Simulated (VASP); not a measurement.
# ScAl2 (Fd-3m) in VASP: notebook

ScAl2 is run at these levels: PBEsol; tasks: single point.

All numbers are computed with VASP 6.6.1; they aren't measurements. Logs are shortened: lines on timing, memory, paths and dates and some standing lists are left out, and cuts for length are marked.

### 1 The cell of the first run

The structure is cubic, space group Fd-3m (No. 227). Conventional cell: a = 7.555 Å, b = 7.555 Å, c = 7.555 Å, α = 90.00°, β = 90.00°, γ = 90.00°. Sc (site symmetry -43m) has 12 Al at 3.13 Å and 4 Sc at 3.27 Å within 4.1 Å. Within 3.5 Å of Al (site symmetry -3m) lie 6 Al at 2.67 Å and 6 Sc at 3.13 Å.

### 2 Single point, PBEsol

Contents of INCAR:

```
SYSTEM = ScAl2
  ALGO = Normal
  EDIFF = 1E-6
  ENCUT = 520
  GGA = PS
  ISIF = 2
  ISMEAR = 1
  LASPH = .TRUE.
  LCHARG = .FALSE.
  LREAL = .FALSE.
  LWAVE = .FALSE.
  NBANDS = 26
  NELM = 60
  PREC = Accurate
  SIGMA = 0.05
```

Contents of KPOINTS:

```
k-points
0
G
  8 8 8
  0 0 0
```

Contents of POSCAR:

```
ScAl2
1.0
    0.0000000000      3.7776526849      3.7776526849
    3.7776526849      0.0000000000      3.7776526849
    3.7776526849      3.7776526849      0.0000000000
Sc Al
2 4
Direct
    0.5000000000      0.5000000000      0.5000000000
    0.7500000000      0.7500000000      0.7500000000
    0.1250000000      0.1250000000      0.1250000000
    0.6250000000      0.1250000000      0.1250000000
    0.1250000000      0.6250000000      0.1250000000
    0.1250000000      0.1250000000      0.6250000000
```

Potentials or basis: VASP PAW PBE potentials, release 64 (Sc_sv, Al).

Run with:

```bash
$ cat potpaw_PBE.64/Sc_sv/POTCAR potpaw_PBE.64/Al/POTCAR > POTCAR
$ mpirun -np 1 vasp_std > vasp.out
```

OUTCAR:

```text
SYSTEM = ScAl2
   EDIFF = 1E-6
   ENCUT = 520
   GGA = PS
   ISIF = 2
   ISMEAR = 1
   LASPH = .TRUE.
   LREAL = .FALSE.
   NELM = 60
   PREC = Accurate

 ion  position               nearest neighbor table
   1  0.500  0.500  0.500-   5 3.13   4 3.13   3 3.13   3 3.13   3 3.13   6 3.13   6 3.13   4 3.13
                             5 3.13   4 3.13   5 3.13   6 3.13   2 3.27   2 3.27   2 3.27   2 3.27
   2  0.750  0.750  0.750-   3 3.13   4 3.13   5 3.13   4 3.13   4 3.13   5 3.13   3 3.13   5 3.13
                             6 3.13   3 3.13   6 3.13   6 3.13   1 3.27   1 3.27   1 3.27   1 3.27
   3  0.125  0.125  0.125-   4 2.67   5 2.67   6 2.67   6 2.67   5 2.67   4 2.67   1 3.13   2 3.13
                             1 3.13   2 3.13   1 3.13   2 3.13
   4  0.625  0.125  0.125-   3 2.67   6 2.67   5 2.67   3 2.67   5 2.67   6 2.67   2 3.13   1 3.13
                             2 3.13   1 3.13   1 3.13   2 3.13
   5  0.125  0.625  0.125-   3 2.67   6 2.67   3 2.67   4 2.67   6 2.67   4 2.67   1 3.13   2 3.13
                             2 3.13   1 3.13   1 3.13   2 3.13
   6  0.125  0.125  0.625-   3 2.67   3 2.67   4 2.67   5 2.67   5 2.67   4 2.67   1 3.13   2 3.13
                             1 3.13   2 3.13   1 3.13   2 3.13

  LATTYP: Found a face centered cubic cell.
 ALAT       =     7.5553053698

  Lattice vectors:

 A1 = (   0.0000000000,   3.7776526849,   3.7776526849)
 A2 = (   3.7776526849,   0.0000000000,   3.7776526849)
 A3 = (   3.7776526849,   3.7776526849,   0.0000000000)

Analysis of symmetry for initial positions (statically):
=====================================================================
 Subroutine PRICEL returns:
 Original cell was already a primitive cell.

 Routine SETGRP: Setting up the symmetry group for a
 face centered cubic supercell.

 Subroutine GETGRP returns: Found 48 space group operations
 (whereof 24 operations were pure point group operations)
 out of a pool of 48 trial point group operations.

The static configuration has the point symmetry T_d .
 The point group associated with its full space group is O_h .

Analysis of symmetry for dynamics (positions and initial velocities):
=====================================================================
 Subroutine PRICEL returns:
 Original cell was already a primitive cell.

 Routine SETGRP: Setting up the symmetry group for a
 face centered cubic supercell.

 Subroutine GETGRP returns: Found 48 space group operations
 (whereof 24 operations were pure point group operations)
 out of a pool of 48 trial point group operations.

The dynamic configuration has the point symmetry T_d .
 The point group associated with its full space group is O_h .

 Subroutine INISYM returns: Found 48 space group operations
 (whereof 24 operations are pure point group operations),
 and found     1 'primitive' translations

----------------------------------------------------------------------------------------

                                     Primitive cell

  volume of cell :     107.8192

  direct lattice vectors                    reciprocal lattice vectors
     0.000000000  3.777652685  3.777652685    -0.132357324  0.132357324  0.132357324
     3.777652685  0.000000000  3.777652685     0.132357324 -0.132357324  0.132357324
     3.777652685  3.777652685  0.000000000     0.132357324  0.132357324 -0.132357324

  length of vectors
     5.342407661  5.342407661  5.342407661     0.229249610  0.229249610  0.229249610

  position of ions in fractional coordinates (direct lattice)
     0.500000000  0.500000000  0.500000000
     0.750000000  0.750000000  0.750000000
     0.125000000  0.125000000  0.125000000
     0.625000000  0.125000000  0.125000000
     0.125000000  0.625000000  0.125000000
     0.125000000  0.125000000  0.625000000

  ion indices of the primitive-cell ions
   primitive index   ion index
                 1           1
                 2           2
                 3           3
                 4           4
                 5           5
                 6           6

----------------------------------------------------------------------------------------

 KPOINTS: k-points

Automatic generation of k-mesh.
 Grid dimensions read from file:
 generate k-points for:    8    8    8

 Generating k-lattice:

  Cartesian coordinates                     Fractional coordinates (reciprocal lattice)
    -0.016544665  0.016544665  0.016544665     0.125000000  0.000000000  0.000000000
     0.016544665 -0.016544665  0.016544665     0.000000000  0.125000000  0.000000000
     0.016544665  0.016544665 -0.016544665     0.000000000  0.000000000  0.125000000

  Length of vectors
     0.028656201  0.028656201  0.028656201

  Shift w.r.t. Gamma in fractional coordinates (k-lattice)
     0.000000000  0.000000000  0.000000000

 Subroutine IBZKPT returns following result:
 ===========================================

 Found     29 irreducible k-points:

 Following reciprocal coordinates:
            Coordinates               Weight
  0.000000  0.000000  0.000000      1.000000
  0.125000  0.000000  0.000000      8.000000
  0.250000  0.000000  0.000000      8.000000
  0.375000  0.000000  0.000000      8.000000
  0.500000  0.000000  0.000000      4.000000
  0.125000  0.125000  0.000000      6.000000
[... 16 lines left out ...]
  0.500000  0.250000  0.125000     48.000000
 -0.375000  0.250000  0.125000     24.000000
 [... further k-points ...]
   k-points           NKPTS =     29   k-points in BZ     NKDIM =     29   number of bands    NBANDS=     26
   number of dos      NEDOS =    301   number of ions     NIONS =      6
   total plane-waves  NPLWV =  64000
   dimension x,y,z NGX =    40 NGY =   40 NGZ =   40
   dimension x,y,z NGXF=    80 NGYF=   80 NGZF=   80
   ions per type =               2   4
   NGX,Y,Z   is equivalent  to a cutoff of  12.45, 12.45, 12.45 a.u.
   NGXF,Y,Z  is equivalent  to a cutoff of  24.89, 24.89, 24.89 a.u.
 SYSTEM =  ScAl2
   PREC   = accura    normal or accurate (medium, high low for compatibility)
   ISTART =      0    job   : 0-new  1-cont  2-samecut
   ICHARG =      2    charge: 1-file 2-atom 10-const
   ISPIN  =      1    spin polarized calculation?
   LNONCOLLINEAR =      F non collinear calculations
   LSORBIT =      F    spin-orbit coupling
   LASPH  =      T    aspherical Exc in radial PAW
   ENCUT  =  520.0 eV  38.22 Ry    6.18 a.u.   9.93  9.93  9.93*2*pi/ulx,y,z
   NELM   =     60;   NELMIN=  2; NELMDL= -5     # of ELM steps
   EDIFF  = 0.1E-05   stopping-criterion for ELM
   LREAL  =      F    real-space projection
   EDIFFG = 0.1E-04   stopping-criterion for IOM
   NSW    =      0    number of steps for IOM
   IBRION =     -1    ionic relax: 0-MD 1-quasi-New 2-CG
   NFREE  =      0    steps in history (QN), initial steepest desc. (CG)
   ISIF   =      2    stress and relaxation
   ISYM   =      2    0-nonsym 1-usesym 2-fastsym
   POTIM  = 0.5000    time-step for ionic-motion
   TEBEG  =    0.0;   TEEND  =   0.0 temperature during run
   PSTRESS=    0.0 pullay stress
   NELECT =      34.0000    total number of electrons
   NUPDOWN=      -1.0000    fix difference up-down
   EMIN   =  10.00;   EMAX   =-10.00  energy-range for DOS
   EFERMI =   0.00;   METHOD = LEGACY
   ISMEAR =     1;   SIGMA  =   0.05  broadening in eV -4-tet -1-fermi 0-gaus
   EFERMI_NEDOS =   21; number of points for ismear=-14 and -15
   IALGO  =     38    algorithm
   IMIX   =      4    mixing-type and parameters
     AMIX     =   0.40;   BMIX     =  1.00
     AMIX_MAG =   1.60;   BMIX_MAG =  1.00
  volume/ion in A,a.u.               =      17.97       121.27
  Fermi-wavevector in a.u.,A,eV,Ry     =   1.114301  2.105723 16.893895  1.241666
  Thomas-Fermi vector in A             =   2.250894
   LORBIT       =      0    0 simple, 1 ext, 2 COOP (PROOUT), +10 PAW based schemes
   GGA     = PS    functional components
   LHFCALC =     F    Hartree Fock is set to
   AEXX    =    0.0000 exact exchange contribution
   IVDW    =     0    specifies the selected vdW correction
   LEPSILON=     F    determine dielectric tensor
   LRPA    =     F    only Hartree local field effects (RPA)
 non-spin polarized calculation
 Methfessel and Paxton  Order N= 1 SIGMA  =   0.05
  energy-cutoff  :      520.00
  volume of cell :      107.82
 maximum number of plane-waves:      2936
   NGX = 19   NGY = 19   NGZ = 19

 number of electron      33.9999997 magnetization

 Free energy of the ion-electron system (eV)
  ---------------------------------------------------
  ext. energy  EPLUGINS =         0.00000000
  ---------------------------------------------------
  free energy    TOTEN  =       -32.49653598 eV

  energy without entropy =      -32.49635233  energy(sigma->0) =      -32.49647476

 E-fermi :   6.4325     XC(G=0): -10.4052

 val. band max:        6.3829051504   @ k =   0.5000   0.3750   0.1250
 cond. band min:       6.4430003711   @ k =   0.3750   0.1250   0.0000
 fundamental gap:      0.0600952207
 Fermi energy:         6.4324500748

 k-point     1 :       0.0000    0.0000    0.0000
  band No.  band energies     occupation
      1     -42.6894      2.00000
      2     -42.6492      2.00000
      3     -21.4643      2.00000
      4     -21.4643      2.00000
      5     -21.4643      2.00000
      6     -21.3551      2.00000
[... 18 lines left out ...]
     25       9.8586      0.00000
     26       9.8586      0.00000

 k-point     2 :       0.1250    0.0000    0.0000
  band No.  band energies     occupation
      1     -42.6883      2.00000
      2     -42.6503      2.00000
      3     -21.4663      2.00000
      4     -21.4663      2.00000
      5     -21.4642      2.00000
      6     -21.3557      2.00000
[... 18 lines left out ...]
     25       9.6307      0.00000
[... 608 lines left out ...]
     25       9.6919      0.00000
     26       9.8343      0.00000

 k-point    24 :      -0.3750    0.2500    0.1250
  band No.  band energies     occupation
      1     -42.6764      2.00000
      2     -42.6622      2.00000
      3     -21.4897      2.00000
      4     -21.4822      2.00000
      5     -21.4419      2.00000
      6     -21.3800      2.00000
[... 18 lines left out ...]
     25       9.5526      0.00000
     26       9.9362      0.00000

 [... further k-points ...]

------------------------ aborting loop because EDIFF is reached ----------------------------------------

  FORCE on cell =-STRESS in cart. coord.  units (eV):
  Direction    XX          YY          ZZ          XY          YZ          ZX
  --------------------------------------------------------------------------------------
  -------------------------------------------------------------------------------------
  Total       -0.6239052     -0.6239052     -0.6239052     -0.0000000     -0.0000000      0.0000000
  in kB       -9.2711387     -9.2711387     -9.2711387     -0.0000000     -0.0000000      0.0000000
  external PRESSURE =      -9.2711387 kB  Pullay stress =       0.0000000 kB

 VOLUME and BASIS-vectors are now :
 -----------------------------------------------------------------------------
  energy-cutoff  :      520.00
  volume of cell :      107.82
      direct lattice vectors                 reciprocal lattice vectors
     0.000000000  3.777652685  3.777652685    -0.132357324  0.132357324  0.132357324
     3.777652685  0.000000000  3.777652685     0.132357324 -0.132357324  0.132357324
     3.777652685  3.777652685  0.000000000     0.132357324  0.132357324 -0.132357324

 POSITION                                       TOTAL-FORCE (eV/Angst)
 -----------------------------------------------------------------------------------
      3.77765      3.77765      3.77765         0.000000      0.000000      0.000000
      5.66648      5.66648      5.66648        -0.000000     -0.000000     -0.000000
      0.94441      0.94441      0.94441        -0.000000      0.000000      0.000000
      0.94441      2.83324      2.83324        -0.000000      0.000000      0.000000
      2.83324      0.94441      2.83324        -0.000000      0.000000      0.000000
      2.83324      2.83324      0.94441        -0.000000      0.000000      0.000000
 -----------------------------------------------------------------------------------
    total drift:                               -0.000000     -0.000000      0.000000

  FREE ENERGIE OF THE ION-ELECTRON SYSTEM (eV)
  ---------------------------------------------------
  free  energy   TOTEN  =       -32.4965359784 eV

  energy  without entropy=      -32.4963523256  energy(sigma->0) =      -32.49647476
```

Run time: 33 s. Hardware: 1 thread of Intel Xeon 6975P-C (Granite Rapids), shared host; peak memory 0.27 GiB.

What came out:

| Item | Value |
| --- | --- |
| Free energy | -32.4965 eV |
| Pressure | -0.9 GPa |
| Band gap on the k mesh | zero (bands 17 and 18 overlap by 2.36 eV) |

Caveat: the PAW data sets were made with another functional, which shifts forces and pressure a little.

(Continued in part 2 of 3.)

The gap in the log of VASP goes by the Fermi energy; the results here count the filled bands.